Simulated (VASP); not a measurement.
# SbO5 (P6/mmm) in VASP: single point with PBE+D3(BJ)

Aim: the single point of SbO5 with PBE+D3(BJ).

Everything below comes from runs of VASP 6.6.1. Logs are shortened: lines on timing, memory, paths and dates and some standing lists are left out, and cuts for length are marked.

### 1 The cell of the first run

It takes space group P6/mmm (No. 191, hexagonal). The conventional cell has a = 3.765 Å, b = 3.765 Å, c = 5.853 Å, α = 90.00°, β = 90.00°, γ = 120.00°. Sb (site symmetry 6/mmm) has 6 O at 2.17 Å within 2.9 Å. O (site symmetry mmm) has 4 O at 1.88 Å within 2.5 Å. Within 2.9 Å of O (site symmetry -6m2) lie 3 Sb at 2.17 Å and 3 O at 2.17 Å.

### 2 Single point, PBE+D3(BJ)

The input, INCAR:

```
ALGO = Normal
EDIFF = 1E-6
ENCUT = 700
GGA = PE
GGA_COMPAT = False
ISIF = 2
ISMEAR = 0
IVDW = 12
LASPH = True
LCHARG = False
LREAL = False
LWAVE = False
NBANDS = 32
NELM = 120
PREC = Accurate
SIGMA = 0.1
```

The input, KPOINTS:

```
k-points
0
Gamma
  12 12 6
```

The input, POSCAR:

```
SbO5
1.0
    3.7651934885      0.0000000000      0.0000000000
   -1.8825967442      3.2607532112      0.0000000000
    0.0000000000      0.0000000000      5.8527503535
Sb O
1 5
Direct
    0.0000000000      0.0000000000      0.0000000000
    0.0000000000      0.5000000000      0.5000000000
    0.5000000000      0.5000000000      0.5000000000
    0.3333333333      0.6666666667      0.0000000000
    0.5000000000      0.0000000000      0.5000000000
    0.6666666667      0.3333333333      0.0000000000
```

Potentials or basis: VASP PAW PBE potentials, release 64 (Sb_d_GW, O).

Started as:

```sh
$ cat potpaw_PBE.64/Sb_d_GW/POTCAR potpaw_PBE.64/O/POTCAR > POTCAR
$ mpirun -np 1 vasp_std > vasp.out
```

OUTCAR:

```text
EDIFF = 1E-6
   ENCUT = 700
   GGA = PE
   ISIF = 2
   ISMEAR = 0
   IVDW = 12
   LASPH = True
   LREAL = False
   NELM = 120
   PREC = Accurate
 IVDW          = 12

 ion  position               nearest neighbor table
   1  0.000  0.000  0.000-   4 2.17   6 2.17   4 2.17   6 2.17   6 2.17   4 2.17
   2  0.000  0.500  0.500-   3 1.88   3 1.88   5 1.88   5 1.88
   3  0.500  0.500  0.500-   5 1.88   5 1.88   2 1.88   2 1.88
   4  0.333  0.667  0.000-   1 2.17   1 2.17   1 2.17
   5  0.500  0.000  0.500-   3 1.88   3 1.88   2 1.88   2 1.88
   6  0.667  0.333  0.000-   1 2.17   1 2.17   1 2.17

  LATTYP: Found a hexagonal cell.
 ALAT       =     3.7651934885
 C/A-ratio  =     1.5544354816

  Lattice vectors:

 A1 = (   3.7651934885,   0.0000000000,   0.0000000000)
 A2 = (  -1.8825967442,   3.2607532112,   0.0000000000)
 A3 = (   0.0000000000,   0.0000000000,   5.8527503535)

Analysis of symmetry for initial positions (statically):
=====================================================================
 Subroutine PRICEL returns:
 Original cell was already a primitive cell.

 Routine SETGRP: Setting up the symmetry group for a
 hexagonal supercell.

 Subroutine GETGRP returns: Found 24 space group operations
 (whereof 24 operations were pure point group operations)
 out of a pool of 24 trial point group operations.

The static configuration has the point symmetry D_6h.

Analysis of symmetry for dynamics (positions and initial velocities):
=====================================================================
 Subroutine PRICEL returns:
 Original cell was already a primitive cell.

 Routine SETGRP: Setting up the symmetry group for a
 hexagonal supercell.

 Subroutine GETGRP returns: Found 24 space group operations
 (whereof 24 operations were pure point group operations)
 out of a pool of 24 trial point group operations.

The dynamic configuration has the point symmetry D_6h.

 Subroutine INISYM returns: Found 24 space group operations
 (whereof 24 operations are pure point group operations),
 and found     1 'primitive' translations

----------------------------------------------------------------------------------------

                                     Primitive cell

  volume of cell :      71.8564

  direct lattice vectors                    reciprocal lattice vectors
     3.765193489  0.000000000  0.000000000     0.265590601  0.153338805  0.000000000
    -1.882596744  3.260753211  0.000000000     0.000000000  0.306677610  0.000000000
     0.000000000  0.000000000  5.852750354     0.000000000  0.000000000  0.170859842

  length of vectors
     3.765193489  3.765193488  5.852750354     0.306677610  0.306677610  0.170859842

  position of ions in fractional coordinates (direct lattice)
     0.000000000  0.000000000  0.000000000
     0.000000000  0.500000000  0.500000000
     0.500000000  0.500000000  0.500000000
     0.333333333  0.666666667  0.000000000
     0.500000000  0.000000000  0.500000000
     0.666666667  0.333333333  0.000000000

  ion indices of the primitive-cell ions
   primitive index   ion index
                 1           1
                 2           2
                 3           3
                 4           4
                 5           5
                 6           6

----------------------------------------------------------------------------------------

 KPOINTS: k-points

Automatic generation of k-mesh.
 Grid dimensions read from file:
 generate k-points for:   12   12    6

 Generating k-lattice:

  Cartesian coordinates                     Fractional coordinates (reciprocal lattice)
     0.022132550  0.012778234  0.000000000     0.083333333  0.000000000  0.000000000
     0.000000000  0.025556467  0.000000000     0.000000000  0.083333333  0.000000000
     0.000000000  0.000000000  0.028476640     0.000000000  0.000000000  0.166666667

  Length of vectors
     0.025556467  0.025556467  0.028476640

  Shift w.r.t. Gamma in fractional coordinates (k-lattice)
     0.000000000  0.000000000  0.000000000

 Subroutine IBZKPT returns following result:
 ===========================================

 Found     76 irreducible k-points:

 Following reciprocal coordinates:
            Coordinates               Weight
  0.000000  0.000000  0.000000      1.000000
  0.083333  0.000000  0.000000      6.000000
  0.166667  0.000000  0.000000      6.000000
  0.250000  0.000000  0.000000      6.000000
  0.333333  0.000000  0.000000      6.000000
  0.416667  0.000000  0.000000      6.000000
[... 16 lines left out ...]
  0.250000  0.000000  0.166667     12.000000
  0.333333  0.000000  0.166667     12.000000
 [... further k-points ...]
   k-points           NKPTS =     76   k-points in BZ     NKDIM =     76   number of bands    NBANDS=     32
   number of dos      NEDOS =    301   number of ions     NIONS =      6
   total plane-waves  NPLWV =  55296
   dimension x,y,z NGX =    32 NGY =   32 NGZ =   54
   dimension x,y,z NGXF=    64 NGYF=   64 NGZF=  108
   ions per type =               1   5
   NGX,Y,Z   is equivalent  to a cutoff of  14.13, 14.13, 15.34 a.u.
   NGXF,Y,Z  is equivalent  to a cutoff of  28.26, 28.26, 30.68 a.u.
 SYSTEM =  unknown system
   PREC   = accura    normal or accurate (medium, high low for compatibility)
   ISTART =      0    job   : 0-new  1-cont  2-samecut
   ICHARG =      2    charge: 1-file 2-atom 10-const
   ISPIN  =      1    spin polarized calculation?
   LNONCOLLINEAR =      F non collinear calculations
   LSORBIT =      F    spin-orbit coupling
   LASPH  =      T    aspherical Exc in radial PAW
   ENCUT  =  700.0 eV  51.45 Ry    7.17 a.u.   8.12  8.12 12.63*2*pi/ulx,y,z
   NELM   =    120;   NELMIN=  2; NELMDL= -5     # of ELM steps
   EDIFF  = 0.1E-05   stopping-criterion for ELM
   LREAL  =      F    real-space projection
   EDIFFG = 0.1E-04   stopping-criterion for IOM
   NSW    =      0    number of steps for IOM
   IBRION =     -1    ionic relax: 0-MD 1-quasi-New 2-CG
   NFREE  =      0    steps in history (QN), initial steepest desc. (CG)
   ISIF   =      2    stress and relaxation
   ISYM   =      2    0-nonsym 1-usesym 2-fastsym
   POTIM  = 0.5000    time-step for ionic-motion
   TEBEG  =    0.0;   TEEND  =   0.0 temperature during run
   PSTRESS=    0.0 pullay stress
   NELECT =      45.0000    total number of electrons
   NUPDOWN=      -1.0000    fix difference up-down
   EMIN   =  10.00;   EMAX   =-10.00  energy-range for DOS
   EFERMI =   0.00;   METHOD = LEGACY
   ISMEAR =     0;   SIGMA  =   0.10  broadening in eV -4-tet -1-fermi 0-gaus
   EFERMI_NEDOS =   21; number of points for ismear=-14 and -15
   IALGO  =     38    algorithm
   IMIX   =      4    mixing-type and parameters
     AMIX     =   0.40;   BMIX     =  1.00
     AMIX_MAG =   1.60;   BMIX_MAG =  1.00
  volume/ion in A,a.u.               =      11.98        80.82
  Fermi-wavevector in a.u.,A,eV,Ry     =   1.400632  2.646810 26.691487  1.961769
  Thomas-Fermi vector in A             =   2.523573
   LORBIT       =      0    0 simple, 1 ext, 2 COOP (PROOUT), +10 PAW based schemes
   GGA     = PE    functional components
   LHFCALC =     F    Hartree Fock is set to
   AEXX    =    0.0000 exact exchange contribution
   IVDW    =    12    specifies the selected vdW correction
   LEPSILON=     F    determine dielectric tensor
   LRPA    =     F    only Hartree local field effects (RPA)
 non-spin polarized calculation
 Gauss-broadening in eV      SIGMA  =   0.10
  energy-cutoff  :      700.00
  volume of cell :       71.86
 maximum number of plane-waves:      3046
   NGX = 17   NGY = 17   NGZ = 25

 number of electron      45.0000013 magnetization

 Free energy of the ion-electron system (eV)
  ---------------------------------------------------
  ext. energy  EPLUGINS =         0.00000000
  ---------------------------------------------------
  free energy    TOTEN  =       -24.36071071 eV

  energy without entropy =      -24.31356386  energy(sigma->0) =      -24.33713728

 E-fermi :   2.5791     XC(G=0): -10.5049

 val. band max:        2.5790893224   @ k =   0.3333   0.0833   0.1667
 cond. band min:       2.5813093046   @ k =   0.0833   0.0833   0.5000
 fundamental gap:      0.0022199822
 Fermi energy:         2.5791480213

 k-point     1 :       0.0000    0.0000    0.0000
  band No.  band energies     occupation
      1     -27.3808      2.00000
      2     -27.2101      2.00000
      3     -27.2101      2.00000
      4     -27.0114      2.00000
      5     -27.0114      2.00000
      6     -18.0983      2.00000
[... 24 lines left out ...]
     31      15.5937      0.00000
     32      16.0247      0.00000

 k-point     2 :       0.0833    0.0000    0.0000
  band No.  band energies     occupation
      1     -27.3777      2.00000
      2     -27.2108      2.00000
      3     -27.2103      2.00000
      4     -27.0135      2.00000
      5     -27.0089      2.00000
      6     -18.0408      2.00000
[... 24 lines left out ...]
     31      15.7233      0.00000
     32      15.7702      0.00000

 k-point     3 :       0.1667    0.0000    0.0000
  band No.  band energies     occupation
      1     -27.3692      2.00000
      2     -27.2125      2.00000
      3     -27.2106      2.00000
      4     -27.0193      2.00000
      5     -27.0019      2.00000
      6     -17.8705      2.00000
[... 24 lines left out ...]
     31      15.3474      0.00000
     32      15.3906      0.00000

 k-point     4 :       0.2500    0.0000    0.0000
  band No.  band energies     occupation
      1     -27.3581      2.00000
      2     -27.2149      2.00000
      3     -27.2111      2.00000
      4     -27.0269      2.00000
      5     -26.9923      2.00000
      6     -17.5956      2.00000
[... 654 lines left out ...]
     31      15.3624      0.00000
     32      15.3845      0.00000

 k-point    23 :       0.2500    0.0000    0.1667
  band No.  band energies     occupation
      1     -27.3580      2.00000
      2     -27.2149      2.00000
      3     -27.2111      2.00000
      4     -27.0269      2.00000
      5     -26.9923      2.00000
      6     -17.5829      2.00000
[... 24 lines left out ...]
     31      14.9454      0.00000
     32      15.0595      0.00000

 k-point    24 :       0.3333    0.0000    0.1667
  band No.  band energies     occupation
      1     -27.3472      2.00000
      2     -27.2173      2.00000
      3     -27.2116      2.00000
      4     -27.0343      2.00000
      5     -26.9827      2.00000
      6     -17.2256      2.00000
[... 24 lines left out ...]
     31      14.6225      0.00000
     32      14.8622      0.00000

 [... further k-points ...]

------------------------ aborting loop because EDIFF is reached ----------------------------------------

 Edisp (eV)   -0.91968

 E8    (eV) :    -0.3145

  FORCE on cell =-STRESS in cart. coord.  units (eV):
  Direction    XX          YY          ZZ          XY          YZ          ZX
  --------------------------------------------------------------------------------------
  -------------------------------------------------------------------------------------
  Total      -0.62773    -0.62773    -1.18031    -0.00000     0.00000     0.00000
  in kB     -13.99640   -13.99640   -26.31720    -0.00000     0.00000     0.00000
  external pressure =      -18.10 kB  Pullay stress =        0.00 kB

 VOLUME and BASIS-vectors are now :
 -----------------------------------------------------------------------------
  energy-cutoff  :      700.00
  volume of cell :       71.86
      direct lattice vectors                 reciprocal lattice vectors
     3.765193489  0.000000000  0.000000000     0.265590601  0.153338805  0.000000000
    -1.882596744  3.260753211  0.000000000     0.000000000  0.306677610  0.000000000
     0.000000000  0.000000000  5.852750354     0.000000000  0.000000000  0.170859842

 POSITION                                       TOTAL-FORCE (eV/Angst)
 -----------------------------------------------------------------------------------
      0.00000      0.00000      0.00000        -0.000000      0.000000      0.000000
     -0.94130      1.63038      2.92638        -0.000000      0.000000      0.000000
      0.94130      1.63038      2.92638        -0.000000      0.000000      0.000000
     -0.00000      2.17384      0.00000        -0.000000      0.000000      0.000000
      1.88260      0.00000      2.92638        -0.000000      0.000000      0.000000
      1.88260      1.08692      0.00000         0.000000     -0.000000      0.000000
 -----------------------------------------------------------------------------------
    total drift:                               -0.000000      0.000000     -0.000000

  FREE ENERGIE OF THE ION-ELECTRON SYSTEM (eV)
  ---------------------------------------------------
  free  energy   TOTEN  =       -25.2803865989 eV

  energy  without entropy=      -25.2332397418  energy(sigma->0) =      -25.25681317
```

Run time: 4.9 min. Hardware: 1 thread of Intel Xeon Platinum 8488C (Sapphire Rapids), shared host; peak memory 0.42 GiB.

What came out:

```yaml
Free_energy: -25.2804 eV
Pressure: -1.8 GPa
Band_gap_on_the_k_mesh: zero (an odd number of electrons rules out a gap without spin polarisation)
Dispersion_energy_per_atom: -0.153 eV
```

Caveat: spin-orbit coupling is left out, which moves the levels of the heavy elements; an odd number of electrons without spin polarisation forces a metal; a magnetic or distorted state may lie lower.
